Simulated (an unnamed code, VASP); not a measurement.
**Pt in VASP and in the unnamed code**

The input INCAR:

```
SYSTEM = Pt
ALGO     = Normal         ! electronic algorithm
DIPOL    = 0.5 0.5 0.500
EDIFF    = 1E-7           ! SCF threshold, eV
ENCUT    = 520            ! plane-wave cutoff, eV
GGA      = PE             ! functional
IDIPOL   = 3            
ISIF     = 2              ! what is computed and relaxed
ISMEAR   = -1             ! smearing method
LASPH    = .True.         ! aspherical terms in the spheres
LCHARG   = .False.        ! write CHGCAR
LDIPOL   = .True.       
LREAL    = .False.        ! projectors in reciprocal space
LWAVE    = .False.        ! write WAVECAR
NBANDS   = 22             ! bands
NELM     = 60             ! most SCF steps
PREC     = Accurate       ! precision mode
SIGMA    = 0.08           ! smearing width, eV
```

The input KPOINTS:

```
k-points
0
Gamma
  13 13 1
  0 0 0
```

File POSCAR:

```
Pt
1.0
    2.8080030018      0.0000000000      0.0000000000
   -1.4040015009      2.4318019335      0.0000000000
    0.0000000000      0.0000000000     20.5854000000
Pt
3
Direct
    0.1666666667      0.3333333333      0.3877767870
    0.5000000000      1.0000000000      0.5000000007
    0.8333333333      0.6666666667      0.6122232120
```

Input for the unnamed code:

```yaml
crystal:
  lattice:
    - [2.8080030018, 0.0, 0.0]
    - [-1.4040015009, 2.4318019335, 0.0]
    - [0.0, 0.0, 20.5854]
  atoms:
    - { symbol: Pt, position: [0.1666666667, 0.3333333333, 0.387776787] }
    - { symbol: Pt, position: [0.5, 1.0, 0.5000000007] }
    - { symbol: Pt, position: [0.8333333333, 0.6666666667, 0.612223212] }
kpoints:
  mp_grid: { grid: [13, 13, 1] }
scf:
  occupations: { method: fermi_dirac, width: 0.08 }
hamiltonian:
  xc: pbe
  pseudopotentials:
    kind: all_electron
    lapw: { basis_error: 0.001 }
    relativity: none
output:
  forces: true
  stress: true
  eigenvalues: true
efield:
  axis: 3
  amplitude: 0
  dipole_correction: true
```

Alike in both runs: task single point; functional PBE; k mesh 13 × 13 × 1; occupations fermi-dirac, width 0.08 eV; no spin polarisation.

|  | VASP | unnamed code |
| --- | --- | --- |
| version | VASP 6.6.1 | unnamed code |
| potentials or method | VASP PAW PBE potentials, release 64 (Pt), cutoff 520 eV | all-electron LAPW, non-relativistic |

|  | VASP | unnamed code | unnamed code less VASP |
| --- | --- | --- | --- |
| rms of the force components (eV/Å) | 0.009 | 0.611 | +0.6015 |

Atom by atom the forces differ by 0.620 eV/Å (rms over components). One of these differences is far larger than is usual between the two programs; its cause wasn't traced. The unnamed code ran all-electron here, and VASP with PAW potentials.

Spin-orbit coupling is off throughout.

Cost of the runs:

|  | VASP | unnamed code |
| --- | --- | --- |
| wall time | not given | 84 s |
| run on | 1 core | 1 thread |
| processor | Intel Xeon 6975P-C (Granite Rapids) | Intel Xeon Platinum 8488C (Sapphire Rapids) |
| launch command | `mpirun -np 1 vasp_std > vasp.out` | `dft run input.yaml --threads 1 --pin off --max-ram 3584MiB --backend cpu --events-out ev --progress --plain --runs-dir out` |

Each run was timed once on a shared host, so it is rough. A run may also have computed things that aren't shown. The unnamed code was a development build.
